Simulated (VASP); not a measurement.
W5C: single point with PBE

The system is W5C.

```
W C
1.0
     4.85307    0.00000    0.00000
    -2.42654    4.20289    0.00000
     0.00000    0.00000    4.37859
W C
5 1
Cartesian
  -0.7786 1.3486 0.0000
  1.6479 2.8542 0.0000
  1.5573 0.0000 0.0000
  2.4265 1.4010 2.1893
  0.0000 2.8019 2.1893
  0.0000 0.0000 2.1893
```

The cell was generated, and may not be a known phase.

| Property | Result |
| --- | --- |
| Program | VASP 6.6.1 |
| Task | single point |
| Functional | PBE |
| Potentials or basis | VASP PAW PBE potentials, release 64 (W_sv, C) |
| Cutoff | 600 eV |
| k mesh | 4 × 4 × 3 |
| Occupations | gaussian, width 0.2 eV |
| Spin | no spin polarisation |
| Dipole correction | no |
| Further INCAR settings | ALGO = Normal; EDIFF = 1e-06; NBANDS = 46 |

| Item | Value |
| --- | --- |
| Pressure | 0.6 GPa |
| Largest force | 0.062 eV/Å |
| Band gap on the k mesh | zero (bands 37 and 38 overlap by 0.79 eV) |

Forces on the atoms (eV/Å):
```
W   -0.031  0.054  0.000
W   -0.031 -0.054  0.000
W    0.062  0.000  0.000
W    0.000  0.000  0.000
W    0.000  0.000  0.000
C    0.000  0.000  0.000
```

Stress tensor (GPa, compression positive):
```
0.74 0.00 0.00
0.00 0.74 0.00
0.00 0.00 0.29
```

Levels at points of the mesh, in eV from the Fermi level:
```tsv
k point	band 33	band 34	band 35	band 36	band 37	band 38	band 39	band 40	band 41	band 42
(0.00, 0.00, 0.00)	-0.87	-0.44	-0.44	-0.09	-0.09	0.16	0.37	0.37	1.15	2.97
(0.50, 0.00, 0.00)	-1.81	-1.66	-1.14	-0.79	0.36	0.85	1.10	1.18	1.91	2.42
```

It took 41 s on 1 thread of Intel Xeon 8481C, on a shared host, peak memory 0.23 GiB.

Caveat: the k points lie up to 0.48 Å⁻¹ apart, too coarse for converged energies and pressures of a metal; spin-orbit coupling is left out, which moves the levels of the heavy elements.
